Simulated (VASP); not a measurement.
# Nb (Im-3m) in VASP: single point with PBEsol+D4

Aim: the single point of Nb with PBEsol+D4.

All numbers are computed with VASP 6.6.1; they aren't measurements. Logs are shortened: lines on timing, memory, paths and dates and some standing lists are left out, and cuts for length are marked.

**1. The cell of the first run**

The structure is cubic, space group Im-3m (No. 229). The conventional cell has a = 3.262 Å, b = 3.262 Å, c = 3.262 Å, α = 90.00°, β = 90.00°, γ = 90.00°. Within 3.7 Å of Nb (site symmetry m-3m) lie 14 Nb at 2.82 to 3.26 Å.

**2. Single point, PBEsol+D4**

File INCAR:

```
  PREC = Accurate
  ENCUT = 500
  EDIFF = 1E-6
  ISMEAR = 0
  SIGMA = 0.1
  LREAL = F
  LASPH = T
  NELM = 120
  ALGO = Normal
  ISIF = 2
  LWAVE = F
  LCHARG = T
  GGA = PS
  IVDW = 13
  LELF = T
  LVHAR = T
  NBANDS = 12
  GGA_COMPAT = F
```

File KPOINTS:

```
Automatic mesh
0
Gamma
  18 18 18
```

File POSCAR:

```
Nb
1.0
   -1.6309549148      1.6309549148      1.6309549148
    1.6309549148     -1.6309549148      1.6309549148
    1.6309549148      1.6309549148     -1.6309549148
Nb
1
Direct
    0.0000000000      0.0000000000      0.0000000000
```

Potentials or basis: VASP PAW PBE potentials, release 64 (Nb_sv).

Started as:

```bash
> cat potpaw_PBE.64/Nb_sv/POTCAR > POTCAR
> mpirun -np 1 vasp_std > vasp.out
```

OUTCAR:

```text
PREC = Accurate
   ENCUT = 500
   EDIFF = 1E-6
   ISMEAR = 0
   LREAL = F
   LASPH = T
   NELM = 120
   ISIF = 2
   GGA = PS
   IVDW = 13

 ion  position               nearest neighbor table
   1  0.000  0.000  0.000-

  LATTYP: Found a body centered cubic cell.
 ALAT       =     3.2619098296

  Lattice vectors:

 A1 = (  -1.6309549148,   1.6309549148,   1.6309549148)
 A2 = (   1.6309549148,  -1.6309549148,   1.6309549148)
 A3 = (   1.6309549148,   1.6309549148,  -1.6309549148)

Analysis of symmetry for initial positions (statically):
=====================================================================
 Subroutine PRICEL returns:
 Original cell was already a primitive cell.

 Routine SETGRP: Setting up the symmetry group for a
 body centered cubic supercell.

 Subroutine GETGRP returns: Found 48 space group operations
 (whereof 48 operations were pure point group operations)
 out of a pool of 48 trial point group operations.

The static configuration has the point symmetry O_h .

Analysis of symmetry for dynamics (positions and initial velocities):
=====================================================================
 Subroutine PRICEL returns:
 Original cell was already a primitive cell.

 Routine SETGRP: Setting up the symmetry group for a
 body centered cubic supercell.

 Subroutine GETGRP returns: Found 48 space group operations
 (whereof 48 operations were pure point group operations)
 out of a pool of 48 trial point group operations.

The dynamic configuration has the point symmetry O_h .

 Subroutine INISYM returns: Found 48 space group operations
 (whereof 48 operations are pure point group operations),
 and found     1 'primitive' translations

----------------------------------------------------------------------------------------

                                     Primitive cell

  volume of cell :      17.3535

  direct lattice vectors                    reciprocal lattice vectors
    -1.630954915  1.630954915  1.630954915     0.000000000  0.306568867  0.306568867
     1.630954915 -1.630954915  1.630954915     0.306568867  0.000000000  0.306568867
     1.630954915  1.630954915 -1.630954915     0.306568867  0.306568867  0.000000000

  length of vectors
     2.824896777  2.824896777  2.824896777     0.433553849  0.433553849  0.433553849

  position of ions in fractional coordinates (direct lattice)
     0.000000000  0.000000000  0.000000000

  ion indices of the primitive-cell ions
   primitive index   ion index
                 1           1

----------------------------------------------------------------------------------------

 KPOINTS: Automatic mesh

Automatic generation of k-mesh.
 Grid dimensions read from file:
 generate k-points for:   18   18   18

 Generating k-lattice:

  Cartesian coordinates                     Fractional coordinates (reciprocal lattice)
     0.000000000  0.017031604  0.017031604     0.055555556  0.000000000  0.000000000
     0.017031604  0.000000000  0.017031604     0.000000000  0.055555556  0.000000000
     0.017031604  0.017031604  0.000000000     0.000000000  0.000000000  0.055555556

  Length of vectors
     0.024086325  0.024086325  0.024086325

  Shift w.r.t. Gamma in fractional coordinates (k-lattice)
     0.000000000  0.000000000  0.000000000

 Subroutine IBZKPT returns following result:
 ===========================================

 Found    195 irreducible k-points:

 Following reciprocal coordinates:
            Coordinates               Weight
  0.000000  0.000000  0.000000      1.000000
  0.055556  0.000000  0.000000     12.000000
  0.111111  0.000000  0.000000     12.000000
  0.166667  0.000000  0.000000     12.000000
  0.222222  0.000000  0.000000     12.000000
  0.277778  0.000000  0.000000     12.000000
[... 16 lines left out ...]
  0.333333  0.111111  0.000000     48.000000
  0.388889  0.111111  0.000000     48.000000
 [... further k-points ...]
   k-points           NKPTS =    195   k-points in BZ     NKDIM =    195   number of bands    NBANDS=     12
   number of dos      NEDOS =    301   number of ions     NIONS =      1
   total plane-waves  NPLWV =  13824
   dimension x,y,z NGX =    24 NGY =   24 NGZ =   24
   dimension x,y,z NGXF=    48 NGYF=   48 NGZF=   48
   ions per type =               1
   NGX,Y,Z   is equivalent  to a cutoff of  14.12, 14.12, 14.12 a.u.
   NGXF,Y,Z  is equivalent  to a cutoff of  28.25, 28.25, 28.25 a.u.
 SYSTEM =  unknown system
   PREC   = accura    normal or accurate (medium, high low for compatibility)
   ISTART =      0    job   : 0-new  1-cont  2-samecut
   ICHARG =      2    charge: 1-file 2-atom 10-const
   ISPIN  =      1    spin polarized calculation?
   LNONCOLLINEAR =      F non collinear calculations
   LSORBIT =      F    spin-orbit coupling
   LASPH  =      T    aspherical Exc in radial PAW
   ENCUT  =  500.0 eV  36.75 Ry    6.06 a.u.   5.15  5.15  5.15*2*pi/ulx,y,z
   NELM   =    120;   NELMIN=  2; NELMDL= -5     # of ELM steps
   EDIFF  = 0.1E-05   stopping-criterion for ELM
   LREAL  =      F    real-space projection
   EDIFFG = 0.1E-04   stopping-criterion for IOM
   NSW    =      0    number of steps for IOM
   IBRION =     -1    ionic relax: 0-MD 1-quasi-New 2-CG
   NFREE  =      0    steps in history (QN), initial steepest desc. (CG)
   ISIF   =      2    stress and relaxation
   ISYM   =      2    0-nonsym 1-usesym 2-fastsym
   POTIM  = 0.5000    time-step for ionic-motion
   TEBEG  =    0.0;   TEEND  =   0.0 temperature during run
   PSTRESS=    0.0 pullay stress
   NELECT =      13.0000    total number of electrons
   NUPDOWN=      -1.0000    fix difference up-down
   EMIN   =  10.00;   EMAX   =-10.00  energy-range for DOS
   EFERMI =   0.00;   METHOD = LEGACY
   ISMEAR =     0;   SIGMA  =   0.10  broadening in eV -4-tet -1-fermi 0-gaus
   EFERMI_NEDOS =   21; number of points for ismear=-14 and -15
   IALGO  =     38    algorithm
   IMIX   =      4    mixing-type and parameters
     AMIX     =   0.40;   BMIX     =  1.00
     AMIX_MAG =   1.60;   BMIX_MAG =  1.00
  volume/ion in A,a.u.               =      17.35       117.11
  Fermi-wavevector in a.u.,A,eV,Ry     =   1.486828  2.809697 30.077812  2.210657
  Thomas-Fermi vector in A             =   2.600065
   LORBIT       =      0    0 simple, 1 ext, 2 COOP (PROOUT), +10 PAW based schemes
   GGA     = PS    functional components
   LHFCALC =     F    Hartree Fock is set to
   AEXX    =    0.0000 exact exchange contribution
   IVDW    =    13    specifies the selected vdW correction
   LEPSILON=     F    determine dielectric tensor
   LRPA    =     F    only Hartree local field effects (RPA)
 non-spin polarized calculation
 Gauss-broadening in eV      SIGMA  =   0.10
  energy-cutoff  :      500.00
  volume of cell :       17.35
 maximum number of plane-waves:       466
 NGX is ok and might be reduce to    24

 number of electron      13.0000001 magnetization

 Free energy of the ion-electron system (eV)
  ---------------------------------------------------
  ext. energy  EPLUGINS =         0.00000000
  ---------------------------------------------------
  free energy    TOTEN  =       -10.95445375 eV

  energy without entropy =      -10.94672192  energy(sigma->0) =      -10.95058783

 E-fermi :  11.5584     XC(G=0): -12.8238

 val. band max:       11.5494398687   @ k =   0.2778   0.1111   0.1111
 cond. band min:      11.5693279624   @ k =   0.2778   0.1111   0.0556
 fundamental gap:      0.0198880937
 Fermi energy:        11.5583702479

 k-point     1 :       0.0000    0.0000    0.0000
  band No.  band energies     occupation
      1     -42.6551      2.00000
      2     -17.8850      2.00000
      3     -17.8850      2.00000
      4     -17.8850      2.00000
      5       5.5336      2.00000
      6      11.9240      0.00000
      7      11.9240      0.00000
      8      11.9240      0.00000
      9      14.9601      0.00000
     10      14.9601      0.00000
     11      25.8838      0.00000
     12      25.8838      0.00000

 k-point     2 :       0.0556    0.0000    0.0000
  band No.  band energies     occupation
      1     -42.6467      2.00000
      2     -17.9355      2.00000
      3     -17.9002      2.00000
      4     -17.8855      2.00000
      5       5.6679      2.00000
      6      11.8397      0.00007
      7      11.9046      0.00000
      8      12.0526      0.00000
      9      14.8258      0.00000
     10      14.9595      0.00000
     11      25.9982      0.00000
     12      26.1156      0.00000

 k-point     3 :       0.1111    0.0000    0.0000
  band No.  band energies     occupation
      1     -42.6222      2.00000
      2     -18.0789      2.00000
      3     -17.9435      2.00000
      4     -17.8869      2.00000
      5       6.0518      2.00000
      6      11.6073      0.48921
      7      11.8228      0.00018
      8      12.4341      0.00000
      9      14.5413      0.00000
     10      14.9651      0.00000
     11      26.2838      0.00000
     12      26.7887      0.00000
[... 286 lines left out ...]
 k-point    23 :       0.3333    0.1111    0.0000
  band No.  band energies     occupation
      1     -42.3915      2.00000
      2     -19.2204      2.00000
      3     -18.3613      2.00000
      4     -17.9650      2.00000
      5       8.1941      2.00000
      6      10.0649      2.00000
      7      12.1765      0.00000
      8      14.7367      0.00000
      9      15.8013      0.00000
     10      17.7730      0.00000
     11      24.4297      0.00000
     12      25.3827      0.00000

 k-point    24 :       0.3889    0.1111    0.0000
  band No.  band energies     occupation
      1     -42.3675      2.00000
      2     -19.3260      2.00000
      3     -18.4114      2.00000
      4     -17.9676      2.00000
      5       8.0843      2.00000
      6       9.9378      2.00000
      7      12.7933      0.00000
      8      14.8611      0.00000
      9      16.0141      0.00000
     10      18.6543      0.00000
     11      23.8852      0.00000
     12      24.4561      0.00000

 [... further k-points ...]

------------------------ aborting loop because EDIFF is reached ----------------------------------------

  DFT-D4 for vdW energy calculation

  Edisp (eV):   -0.20219

  FORCE on cell =-STRESS in cart. coord.  units (eV):
  Direction    XX          YY          ZZ          XY          YZ          ZX
  --------------------------------------------------------------------------------------
  -------------------------------------------------------------------------------------
  Total      -0.03926    -0.03926    -0.03926     0.00000     0.00000     0.00000
  in kB      -3.62503    -3.62503    -3.62503     0.00000     0.00000     0.00000
  external pressure =       -3.63 kB  Pullay stress =        0.00 kB

 VOLUME and BASIS-vectors are now :
 -----------------------------------------------------------------------------
  energy-cutoff  :      500.00
  volume of cell :       17.35
      direct lattice vectors                 reciprocal lattice vectors
    -1.630954915  1.630954915  1.630954915     0.000000000  0.306568867  0.306568867
     1.630954915 -1.630954915  1.630954915     0.306568867  0.000000000  0.306568867
     1.630954915  1.630954915 -1.630954915     0.306568867  0.306568867  0.000000000

 POSITION                                       TOTAL-FORCE (eV/Angst)
 -----------------------------------------------------------------------------------
      0.00000      0.00000      0.00000         0.000000      0.000000     -0.000000
 -----------------------------------------------------------------------------------
    total drift:                                0.000000      0.000000      0.000000

  FREE ENERGIE OF THE ION-ELECTRON SYSTEM (eV)
  ---------------------------------------------------
  free  energy   TOTEN  =       -11.1566390046 eV

  energy  without entropy=      -11.1489071706  energy(sigma->0) =      -11.15277309
```

It took 24 s on 1 thread of Intel Xeon 8481C, shared host; peak memory 0.17 GiB.

What came out:

| Quantity | Value |
| --- | --- |
| Free energy | -11.1566 eV |
| Pressure | -0.4 GPa |
| Band gap on the k mesh | zero (an odd number of electrons rules out a gap without spin polarisation) |
| Dispersion energy per atom | -0.202 eV |

Caveat: the PAW data sets were made with another functional, which shifts forces and pressure a little.
